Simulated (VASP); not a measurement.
# HPbNO4 (P1) in VASP: further runs, part 2 of 2

VASP 6.6.1. The steps go on from the part before.

## Step 3: Single point, PBE

INCAR reads:

```
SYSTEM = HPbNO4
PREC = Accurate
ENCUT = 520
EDIFF = 1E-6
ISMEAR = -1
SIGMA = 0.05
LREAL = .FALSE.
LASPH = .TRUE.
NELM = 120
ALGO = Normal
ISIF = 2
LWAVE = .FALSE.
LCHARG = .FALSE.
GGA = PE
NBANDS = 57
GGA_COMPAT = .FALSE.
```

KPOINTS reads:

```
Automatic mesh
0
G
  3 2 2
  0 0 0
```

POSCAR reads:

```
HPbNO4
1.0
    4.1204000000     -0.0008100000     -0.0112000000
    0.0040400000      6.4272200000      0.0536000000
    0.0279100000      3.2070700000      7.7499400000
H Pb N O
2 2 2 8
Direct
    0.8854431925      0.1946321720      0.5102671349
    0.4364096351      0.7795948773      0.5021560815
    0.3948342235      0.3086677225      0.7058419231
    0.8939977495      0.6933223006      0.2924991290
    0.6317009870      0.2005793518      0.2100291096
    0.1326657637      0.8016291045      0.7906272225
    0.9002353699      0.3190454573      0.5505997207
    0.5379725788      0.3945305772      0.1909309561
    0.5401405938      0.1156258363      0.1041049389
    0.8453379708      0.0918177684      0.3281433602
    0.4086092114      0.6578937035      0.4615447759
    0.0370855961      0.6117592325      0.8125762346
    0.0426865822      0.8804051506      0.8998341114
    0.3335919557      0.9026168339      0.6713770645
```

Potentials or basis: VASP PAW PBE potentials, release 64 (H, Pb_d, N, O).

Launch:

```console
cat potpaw_PBE.64/H/POTCAR potpaw_PBE.64/Pb_d/POTCAR potpaw_PBE.64/N/POTCAR potpaw_PBE.64/O/POTCAR > POTCAR
mpirun -np 1 vasp_std > vasp.out
```

OUTCAR:

```text
SYSTEM = HPbNO4
   PREC = Accurate
   ENCUT = 520
   EDIFF = 1E-6
   ISMEAR = -1
   LREAL = .FALSE.
   LASPH = .TRUE.
   NELM = 120
   ISIF = 2
   GGA = PE

 ion  position               nearest neighbor table
   1  0.885  0.195  0.510-   7 0.98
   2  0.436  0.780  0.502-  11 0.97
   3  0.395  0.309  0.706-  11 2.38   7 2.41   7 2.44  14 2.75  12 2.85  13 2.97   4 3.96   4 3.96

   4  0.894  0.693  0.292-  11 2.41  11 2.51   7 2.53  10 2.70   8 2.80   9 2.94   3 3.96   3 3.96

   5  0.632  0.201  0.210-   8 1.25   9 1.27  10 1.31
   6  0.133  0.802  0.791-  12 1.23  13 1.26  14 1.26
   7  0.900  0.319  0.551-   1 0.98   3 2.41   3 2.44   4 2.53
   8  0.538  0.395  0.191-   5 1.25   4 2.80
   9  0.540  0.116  0.104-   5 1.27   4 2.94
  10  0.845  0.092  0.328-   5 1.31   4 2.70
  11  0.409  0.658  0.462-   2 0.97   3 2.38   4 2.41   4 2.51
  12  0.037  0.612  0.813-   6 1.23   3 2.85
  13  0.043  0.880  0.900-   6 1.26   3 2.97
  14  0.334  0.903  0.671-   6 1.26   3 2.75

  LATTYP: Found a triclinic cell.
 ALAT       =     8.3873504134
 B/A-ratio  =     0.7663260086
 C/A-ratio  =     0.4912654293
 COS(alpha) =     0.0004093095
 COS(beta)  =     0.0007408501
 COS(gamma) =     0.3900640650

  Lattice vectors:

 A1 = (  -0.0279100000,  -3.2070700000,  -7.7499400000)
 A2 = (  -0.0040400000,  -6.4272200000,  -0.0536000000)
 A3 = (  -4.1204000000,   0.0008100000,   0.0112000000)

Analysis of symmetry for initial positions (statically):
=====================================================================
 Subroutine PRICEL returns:
 Original cell was already a primitive cell.

 Routine SETGRP: Setting up the symmetry group for a
 triclinic supercell.

 Subroutine GETGRP returns: Found  1 space group operations
 (whereof  1 operations were pure point group operations)
 out of a pool of  2 trial point group operations.

The static configuration has the point symmetry C_1 .

Analysis of symmetry for dynamics (positions and initial velocities):
=====================================================================
 Subroutine PRICEL returns:
 Original cell was already a primitive cell.

 Routine SETGRP: Setting up the symmetry group for a
 triclinic supercell.

 Subroutine GETGRP returns: Found  1 space group operations
 (whereof  1 operations were pure point group operations)
 out of a pool of  2 trial point group operations.

The dynamic configuration has the point symmetry C_1 .

 Subroutine INISYM returns: Found  1 space group operations
 (whereof  1 operations are pure point group operations),
 and found     1 'primitive' translations

----------------------------------------------------------------------------------------

[... 75 lines left out ...]
  0.000000  0.500000  0.000000      1.000000
  0.333333  0.500000  0.000000      2.000000
  0.000000  0.000000  0.500000      1.000000
  0.333333  0.000000  0.500000      2.000000
  0.000000  0.500000  0.500000      1.000000
  0.333333  0.500000  0.500000      2.000000
   k-points           NKPTS =      8   k-points in BZ     NKDIM =      8   number of bands    NBANDS=     57
   number of dos      NEDOS =    301   number of ions     NIONS =     14
   total plane-waves  NPLWV =  98304
   dimension x,y,z NGX =    32 NGY =   48 NGZ =   64
   dimension x,y,z NGXF=    64 NGYF=   96 NGZF=  128
   ions per type =               2   2   2   8
   NGX,Y,Z   is equivalent  to a cutoff of  12.91, 12.42, 12.69 a.u.
   NGXF,Y,Z  is equivalent  to a cutoff of  25.82, 24.83, 25.37 a.u.
 SYSTEM =  HPbNO4
   PREC   = accura    normal or accurate (medium, high low for compatibility)
   ISTART =      0    job   : 0-new  1-cont  2-samecut
   ICHARG =      2    charge: 1-file 2-atom 10-const
   ISPIN  =      1    spin polarized calculation?
   LNONCOLLINEAR =      F non collinear calculations
   LSORBIT =      F    spin-orbit coupling
   LASPH  =      T    aspherical Exc in radial PAW
   ENCUT  =  520.0 eV  38.22 Ry    6.18 a.u.   7.66 11.95 15.59*2*pi/ulx,y,z
   NELM   =    120;   NELMIN=  2; NELMDL= -5     # of ELM steps
   EDIFF  = 0.1E-05   stopping-criterion for ELM
   LREAL  =      F    real-space projection
   EDIFFG = 0.1E-04   stopping-criterion for IOM
   NSW    =      0    number of steps for IOM
   IBRION =     -1    ionic relax: 0-MD 1-quasi-New 2-CG
   NFREE  =      0    steps in history (QN), initial steepest desc. (CG)
   ISIF   =      2    stress and relaxation
   ISYM   =      2    0-nonsym 1-usesym 2-fastsym
   POTIM  = 0.5000    time-step for ionic-motion
   TEBEG  =    0.0;   TEEND  =   0.0 temperature during run
   PSTRESS=    0.0 pullay stress
   NELECT =      88.0000    total number of electrons
   NUPDOWN=      -1.0000    fix difference up-down
   EMIN   =  10.00;   EMAX   =-10.00  energy-range for DOS
   EFERMI =   0.00;   METHOD = LEGACY
   ISMEAR =    -1;   SIGMA  =   0.05  broadening in eV -4-tet -1-fermi 0-gaus
   EFERMI_NEDOS =   21; number of points for ismear=-14 and -15
   IALGO  =     38    algorithm
   IMIX   =      4    mixing-type and parameters
     AMIX     =   0.40;   BMIX     =  1.00
     AMIX_MAG =   1.60;   BMIX_MAG =  1.00
  volume/ion in A,a.u.               =      14.61        98.59
  Fermi-wavevector in a.u.,A,eV,Ry     =   1.235894  2.335501 20.782000  1.527434
  Thomas-Fermi vector in A             =   2.370525
   LORBIT       =      0    0 simple, 1 ext, 2 COOP (PROOUT), +10 PAW based schemes
   GGA     = PE    functional components
   LHFCALC =     F    Hartree Fock is set to
   AEXX    =    0.0000 exact exchange contribution
   IVDW    =     0    specifies the selected vdW correction
   LEPSILON=     F    determine dielectric tensor
   LRPA    =     F    only Hartree local field effects (RPA)
 non-spin polarized calculation
  energy-cutoff  :      520.00
  volume of cell :      204.53
 maximum number of plane-waves:      5525
 NGX is ok and might be reduce to    30

 number of electron      87.9999993 magnetization

 Free energy of the ion-electron system (eV)
  ---------------------------------------------------
  ext. energy  EPLUGINS =         0.00000000
  ---------------------------------------------------
  free energy    TOTEN  =       -80.99038264 eV

  energy without entropy =      -80.99038264  energy(sigma->0) =      -80.99038264

 E-fermi :   1.9347     XC(G=0):  -8.5866

 val. band max:        0.7320675951   @ k =   0.3333   0.5000   0.5000
 cond. band min:       3.7366868578   @ k =   0.3333   0.0000  -0.0000
 fundamental gap:      3.0046192627
 Fermi energy:         1.9347397123

 k-point     1 :       0.0000    0.0000    0.0000
  band No.  band energies     occupation
      1     -25.2031      2.00000
      2     -24.8001      2.00000
      3     -19.6635      2.00000
      4     -19.5595      2.00000
      5     -19.3620      2.00000
      6     -19.1679      2.00000
[... 461 lines left out ...]
     55       9.9148      0.00000
     56      10.1287      0.00000
 [bands above 56 left out]

------------------------ aborting loop because EDIFF is reached ----------------------------------------

  FORCE on cell =-STRESS in cart. coord.  units (eV):
  Direction    XX          YY          ZZ          XY          YZ          ZX
  --------------------------------------------------------------------------------------
  -------------------------------------------------------------------------------------
  Total        0.1549499      4.8722583      0.2181349      0.8315718      0.7751688     -0.9679593
  in kB        1.2137755     38.1660628      1.7087254      6.5139857      6.0721616     -7.5823553
  external PRESSURE =      13.6961879 kB  Pullay stress =       0.0000000 kB

 VOLUME and BASIS-vectors are now :
 -----------------------------------------------------------------------------
  energy-cutoff  :      520.00
  volume of cell :      204.53
      direct lattice vectors                 reciprocal lattice vectors
     4.120400000 -0.000810000 -0.011200000     0.242692644 -0.000145765 -0.000813693
     0.004040000  6.427220000  0.053600000    -0.000144924  0.156127154 -0.064607812
     0.027910000  3.207070000  7.749940000     0.000351735 -0.001080015  0.129478921

 POSITION                                       TOTAL-FORCE (eV/Angst)
 -----------------------------------------------------------------------------------
      3.66341      2.88669      3.95506         0.145419      0.052324     -0.299401
      1.81535      6.62072      3.92858        -0.296696      0.474973      0.405107
      1.64782      4.24724      5.48236        -0.117210     -0.075423      0.512238
      3.69459      5.39348      2.29400         0.019379     -0.287256     -0.062250
      2.60953      1.96223      1.63139         0.696105     -0.189587     -0.827757
      0.57194      7.68774      6.16880         0.184009      0.281841      1.511815
      3.72599      3.81566      4.27413         0.058112      0.157058     -0.025024
      2.22359      3.14763      1.49482        -0.041389      0.195745      0.478313
      2.22897      1.07659      0.80696        -0.009681     -0.138305      0.578707
      3.49266      1.64183      2.53855        -0.688970     -0.065114     -0.161554
      1.69917      5.70830      3.60763         0.159270     -0.173710     -0.667655
      0.17796      6.53787      6.32979        -0.806653     -2.585355     -0.360488
      0.20456      8.54435      7.02037         0.155894      1.312134     -0.292692
      1.39692      7.95420      5.24778         0.542410      1.040675     -0.789358
 -----------------------------------------------------------------------------------
    total drift:                               -0.000598     -0.001201      0.001551

  FREE ENERGIE OF THE ION-ELECTRON SYSTEM (eV)
  ---------------------------------------------------
  free  energy   TOTEN  =       -80.9903826413 eV

  energy  without entropy=      -80.9903826413  energy(sigma->0) =      -80.99038264
```

Wall time 3.9 min (1 thread of Intel Xeon 8481C, shared host); peak memory 0.34 GiB.

Results:

| Item | Value |
| --- | --- |
| Free energy | -80.9904 eV |
| Pressure | 1.4 GPa |
| Largest force | 2.732 eV/Å |
| Band gap on the k mesh | 3.00 eV |

Forces in eV/Å, atoms in the order of the input:
```
H    0.145  0.052 -0.299
H   -0.297  0.475  0.405
Pb  -0.117 -0.075  0.512
Pb   0.019 -0.287 -0.062
N    0.696 -0.190 -0.828
N    0.184  0.282  1.512
O    0.058  0.157 -0.025
O   -0.041  0.196  0.478
O   -0.010 -0.138  0.579
O   -0.689 -0.065 -0.162
O    0.159 -0.174 -0.668
O   -0.807 -2.585 -0.360
O    0.156  1.312 -0.293
O    0.542  1.041 -0.789
```

Caveat: the k points lie up to 0.53 Å⁻¹ apart; the standard files for N, O and F lose accuracy on very short bonds; spin-orbit coupling is left out, which moves the levels of the heavy elements; forces of over 1 eV/Å act on the atoms, so gaps and moduli don't describe the material at rest. A k mesh can miss the band edges.
